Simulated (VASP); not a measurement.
# TiH (Fm-3m) in VASP: relaxation of volume and atoms at fixed shape with LDA

Aim: the relaxation of volume and atoms at fixed shape of TiH with LDA.

All numbers are computed with VASP 6.6.1; they aren't measurements. Logs are shortened: lines on timing, memory, paths and dates and some standing lists are left out, and cuts for length are marked.

## (1) The cell of the first run

The structure is cubic, space group Fm-3m (No. 225). Conventional cell: a = 4.179 Å, b = 4.179 Å, c = 4.179 Å, α = 90.00°, β = 90.00°, γ = 90.00°. Within 2.8 Å of Ti (site symmetry m-3m) lie 6 H at 2.09 Å. H (site symmetry m-3m) has 6 Ti at 2.09 Å within 2.8 Å.

## (2) Relaxation of volume and atoms at fixed shape, LDA

INCAR reads:

```
  ALGO = Normal
  EDIFF = 1E-7
  EDIFFG = -0.01
  ENCUT = 500
  GGA = CA
  GGA_COMPAT = False
  IBRION = 2
  ISIF = 8
  ISMEAR = -1
  LASPH = True
  LCHARG = False
  LREAL = False
  LWAVE = False
  NELM = 120
  NELMIN = 4
  NSW = 60
  PREC = Accurate
  SIGMA = 0.02
```

KPOINTS reads:

```
k-points
0
Gamma
  7 7 7
```

POSCAR reads:

```
TiH
1.0
    0.0000000000      2.0896972200      2.0896972200
    2.0896972200      0.0000000000      2.0896972200
    2.0896972200      2.0896972200      0.0000000000
Ti H
1 1
Direct
    0.0000000000      0.0000000000      0.0000000000
    0.5000000000      0.5000000000      0.5000000000
```

Potentials or basis: VASP PAW LDA potentials, release 64 (Ti_sv, H).

Launch:

```sh
$ cat potpaw_LDA.64/Ti_sv/POTCAR potpaw_LDA.64/H/POTCAR > POTCAR
$ mpirun -np 1 vasp_std > vasp.out
```

OUTCAR:

```text
EDIFF = 1E-7
   EDIFFG = -0.01
   ENCUT = 500
   GGA = CA
   IBRION = 2
   ISIF = 8
   ISMEAR = -1
   LASPH = True
   LREAL = False
   NELM = 120
   NELMIN = 4
   NSW = 60
   PREC = Accurate

 ion  position               nearest neighbor table
   1  0.000  0.000  0.000-
   2  0.500  0.500  0.500-

  LATTYP: Found a face centered cubic cell.
 ALAT       =     4.1793944400

  Lattice vectors:

 A1 = (   0.0000000000,   2.0896972200,   2.0896972200)
 A2 = (   2.0896972200,   0.0000000000,   2.0896972200)
 A3 = (   2.0896972200,   2.0896972200,   0.0000000000)

Analysis of symmetry for initial positions (statically):
=====================================================================
 Subroutine PRICEL returns:
 Original cell was already a primitive cell.

 Routine SETGRP: Setting up the symmetry group for a
 face centered cubic supercell.

 Subroutine GETGRP returns: Found 48 space group operations
 (whereof 48 operations were pure point group operations)
 out of a pool of 48 trial point group operations.

The static configuration has the point symmetry O_h .

Analysis of symmetry for dynamics (positions and initial velocities):
=====================================================================
 Subroutine PRICEL returns:
 Original cell was already a primitive cell.

 Routine SETGRP: Setting up the symmetry group for a
 face centered cubic supercell.

 Subroutine GETGRP returns: Found 48 space group operations
 (whereof 48 operations were pure point group operations)
 out of a pool of 48 trial point group operations.

The dynamic configuration has the point symmetry O_h .

 Subroutine INISYM returns: Found 48 space group operations
 (whereof 48 operations are pure point group operations),
 and found     1 'primitive' translations

----------------------------------------------------------------------------------------

                                     Primitive cell

  volume of cell :      18.2507

  direct lattice vectors                    reciprocal lattice vectors
     0.000000000  2.089697220  2.089697220    -0.239269113  0.239269113  0.239269113
     2.089697220  0.000000000  2.089697220     0.239269113 -0.239269113  0.239269113
     2.089697220  2.089697220  0.000000000     0.239269113  0.239269113 -0.239269113

  length of vectors
     2.955278150  2.955278150  2.955278150     0.414426260  0.414426260  0.414426260

  position of ions in fractional coordinates (direct lattice)
     0.000000000  0.000000000  0.000000000
     0.500000000  0.500000000  0.500000000

  ion indices of the primitive-cell ions
   primitive index   ion index
                 1           1
                 2           2

----------------------------------------------------------------------------------------

 KPOINTS: k-points

Automatic generation of k-mesh.
 Grid dimensions read from file:
 generate k-points for:    7    7    7

 Generating k-lattice:

  Cartesian coordinates                     Fractional coordinates (reciprocal lattice)
    -0.034181302  0.034181302  0.034181302     0.142857143  0.000000000  0.000000000
     0.034181302 -0.034181302  0.034181302     0.000000000  0.142857143  0.000000000
     0.034181302  0.034181302 -0.034181302     0.000000000  0.000000000  0.142857143

  Length of vectors
     0.059203751  0.059203751  0.059203751

  Shift w.r.t. Gamma in fractional coordinates (k-lattice)
     0.000000000  0.000000000  0.000000000

 Subroutine IBZKPT returns following result:
 ===========================================

 Found     20 irreducible k-points:

 Following reciprocal coordinates:
            Coordinates               Weight
  0.000000  0.000000  0.000000      1.000000
  0.142857  0.000000  0.000000      8.000000
  0.285714  0.000000  0.000000      8.000000
  0.428571  0.000000  0.000000      8.000000
  0.142857  0.142857  0.000000      6.000000
  0.285714  0.142857  0.000000     24.000000
[... 12 lines left out ...]
 -0.428571  0.428571  0.142857     24.000000
 -0.285714  0.428571  0.142857     24.000000
   k-points           NKPTS =     20   k-points in BZ     NKDIM =     20   number of bands    NBANDS=     10
   number of dos      NEDOS =    301   number of ions     NIONS =      2
   total plane-waves  NPLWV =  13824
   dimension x,y,z NGX =    24 NGY =   24 NGZ =   24
   dimension x,y,z NGXF=    48 NGYF=   48 NGZF=   48
   ions per type =               1   1
   NGX,Y,Z   is equivalent  to a cutoff of  13.50, 13.50, 13.50 a.u.
   NGXF,Y,Z  is equivalent  to a cutoff of  27.00, 27.00, 27.00 a.u.
 SYSTEM =  unknown system
   PREC   = accura    normal or accurate (medium, high low for compatibility)
   ISTART =      0    job   : 0-new  1-cont  2-samecut
   ICHARG =      2    charge: 1-file 2-atom 10-const
   ISPIN  =      1    spin polarized calculation?
   LNONCOLLINEAR =      F non collinear calculations
   LSORBIT =      F    spin-orbit coupling
   LASPH  =      T    aspherical Exc in radial PAW
   ENCUT  =  500.0 eV  36.75 Ry    6.06 a.u.   5.39  5.39  5.39*2*pi/ulx,y,z
   NELM   =    120;   NELMIN=  4; NELMDL= -5     # of ELM steps
   EDIFF  = 0.1E-06   stopping-criterion for ELM
   LREAL  =      F    real-space projection
   EDIFFG = -.1E-01   stopping-criterion for IOM
   NSW    =     60    number of steps for IOM
   IBRION =      2    ionic relax: 0-MD 1-quasi-New 2-CG
   NFREE  =      1    steps in history (QN), initial steepest desc. (CG)
   ISIF   =      8    stress and relaxation
   ISYM   =      2    0-nonsym 1-usesym 2-fastsym
   POTIM  = 0.5000    time-step for ionic-motion
   TEBEG  =    0.0;   TEEND  =   0.0 temperature during run
   PSTRESS=    0.0 pullay stress
   NELECT =      13.0000    total number of electrons
   NUPDOWN=      -1.0000    fix difference up-down
   EMIN   =  10.00;   EMAX   =-10.00  energy-range for DOS
   EFERMI =   0.00;   METHOD = LEGACY
   ISMEAR =    -1;   SIGMA  =   0.02  broadening in eV -4-tet -1-fermi 0-gaus
   EFERMI_NEDOS =   21; number of points for ismear=-14 and -15
   IALGO  =     38    algorithm
   IMIX   =      4    mixing-type and parameters
     AMIX     =   0.40;   BMIX     =  1.00
     AMIX_MAG =   1.60;   BMIX_MAG =  1.00
  volume/ion in A,a.u.               =       9.13        61.58
  Fermi-wavevector in a.u.,A,eV,Ry     =   1.462051  2.762876 29.083729  2.137594
  Thomas-Fermi vector in A             =   2.578310
   LORBIT       =      0    0 simple, 1 ext, 2 COOP (PROOUT), +10 PAW based schemes
   GGA     = CA    functional components
   LHFCALC =     F    Hartree Fock is set to
   AEXX    =    0.0000 exact exchange contribution
   IVDW    =     0    specifies the selected vdW correction
   LEPSILON=     F    determine dielectric tensor
   LRPA    =     F    only Hartree local field effects (RPA)
 conjugate gradient relaxation of ions
 non-spin polarized calculation
  energy-cutoff  :      500.00
  volume of cell :       18.25
 maximum number of plane-waves:       477
 NGX is ok and might be reduce to    24

--------------------------------------- Ionic step        1  -------------------------------------------

 number of electron      12.9999996 magnetization

 Free energy of the ion-electron system (eV)
  ---------------------------------------------------
  ext. energy  EPLUGINS =         0.00000000
  ---------------------------------------------------
  free energy    TOTEN  =       -12.84977491 eV

  energy without entropy =      -12.84230665  energy(sigma->0) =      -12.84604078

------------------------ aborting loop because EDIFF is reached ----------------------------------------

  FORCE on cell =-STRESS in cart. coord.  units (eV):
  Direction    XX          YY          ZZ          XY          YZ          ZX
  --------------------------------------------------------------------------------------
  -------------------------------------------------------------------------------------
  Total       -0.8518379     -0.8518379     -0.8518379      0.0000000      0.0000000     -0.0000000
  in kB      -74.7803390    -74.7803390    -74.7803390      0.0000000      0.0000000     -0.0000000
  external PRESSURE =     -74.7803390 kB  Pullay stress =       0.0000000 kB

 VOLUME and BASIS-vectors are now :
 -----------------------------------------------------------------------------
  energy-cutoff  :      500.00
  volume of cell :       18.25
      direct lattice vectors                 reciprocal lattice vectors
     0.000000000  2.089697220  2.089697220    -0.239269113  0.239269113  0.239269113
     2.089697220  0.000000000  2.089697220     0.239269113 -0.239269113  0.239269113
     2.089697220  2.089697220  0.000000000     0.239269113  0.239269113 -0.239269113
[... 37 lines left out ...]
 POSITION                                       TOTAL-FORCE (eV/Angst)
 -----------------------------------------------------------------------------------
      4.09352      2.04676      2.04676         0.000000     -0.000000      0.000000
      2.04676      2.04676      2.04676        -0.000000      0.000000     -0.000000
 -----------------------------------------------------------------------------------
    total drift:                                0.000000      0.000000      0.000000

  FREE ENERGIE OF THE ION-ELECTRON SYSTEM (eV)
  ---------------------------------------------------
  free  energy   TOTEN  =       -12.8739201623 eV

  energy  without entropy=      -12.8677444041  energy(sigma->0) =      -12.87083228

--------------------------------------- Ionic step        3  -------------------------------------------

 number of electron      13.0000003 magnetization

 Free energy of the ion-electron system (eV)
  ---------------------------------------------------
  ext. energy  EPLUGINS =         0.00000000
  ---------------------------------------------------
  free energy    TOTEN  =       -12.87419264 eV

  energy without entropy =      -12.86774218  energy(sigma->0) =      -12.87096741

 E-fermi :   9.2507     XC(G=0): -12.4734

 val. band max:        9.2481577249   @ k =   0.4286   0.1429   0.0000
 cond. band min:       9.2562258415   @ k =   0.1429   0.1429   0.0000
 fundamental gap:      0.0080681165
 Fermi energy:         9.2506800438

 k-point     1 :       0.0000    0.0000    0.0000
  band No.  band energies     occupation
      1     -46.7255      2.00000
      2     -22.9738      2.00000
      3     -22.9738      2.00000
      4     -22.9738      2.00000
      5      -0.4595      2.00000
      6       9.8871      0.00000
      7       9.8871      0.00000
      8       9.8871      0.00000
      9      11.4532      0.00000
     10      11.4532      0.00000

 k-point     2 :       0.1429    0.0000    0.0000
  band No.  band energies     occupation
      1     -46.6989      2.00000
      2     -23.1266      2.00000
      3     -22.9913      2.00000
      4     -22.9913      2.00000
      5       0.1337      2.00000
      6       9.4257      0.00032
      7      10.0703      0.00000
      8      10.0703      0.00000
      9      11.3028      0.00000
     10      11.3028      0.00000
[... 254 lines left out ...]
 POSITION                                       TOTAL-FORCE (eV/Angst)
 -----------------------------------------------------------------------------------
      0.00000      0.00000      0.00000         0.000000     -0.000000     -0.000000
      2.05073      2.05073      2.05073        -0.000000      0.000000      0.000000
 -----------------------------------------------------------------------------------
    total drift:                                0.000000     -0.000000     -0.000000

  FREE ENERGIE OF THE ION-ELECTRON SYSTEM (eV)
  ---------------------------------------------------
  free  energy   TOTEN  =       -12.8741926351 eV

  energy  without entropy=      -12.8677421807  energy(sigma->0) =      -12.87096741

 reached required accuracy - stopping structural energy minimisation
```

It took 11 s on 1 thread of Intel Xeon 8481C, shared host; peak memory 0.13 GiB.

Results:

* Free energy: -12.8742 eV
* Relaxed volume: 8.62 Å³/atom
* Relaxed cell: a = 2.900 Å, b = 2.900 Å, c = 2.900 Å, α = 60.00°, β = 60.00°, γ = 60.00°
* Space group after relaxing (to 0.1 Å): Fm-3m (No. 225)
* Energy gained by relaxing: 12.2 meV/atom
* Ionic steps: 3
* Pressure after relaxing: 0.0 GPa
* Band gap on the k mesh: zero (an odd number of electrons rules out a gap without spin polarisation)

Step by step:
```
step  energy change (eV)  largest force (eV/Å)  pressure (GPa)  volume (Å³)
   1              0.0000                0.0000           -7.48        18.25
   2             -0.0241                0.0000            0.88        17.15
   3             -0.0244                0.0000            0.00        17.25
```

Final structure:
```
Ti H
1.0
     0.00000    2.05073    2.05073
     2.05073    0.00000    2.05073
     2.05073    2.05073    0.00000
Ti H
1 1
Cartesian
  0.0000 0.0000 0.0000
  2.0507 2.0507 2.0507
```

Levels at points of the mesh, in eV from the Fermi level:
```tsv
k point	band 4	band 5	band 6	band 7	band 8	band 9
(0.00, 0.00, 0.00)	-32.22	-9.71	0.64	0.64	0.64	2.20
```

Caveat: the k points lie up to 0.38 Å⁻¹ apart in the final cell, too coarse for converged energies and pressures of a metal; an odd number of electrons without spin polarisation forces a metal; a magnetic or distorted state may lie lower.
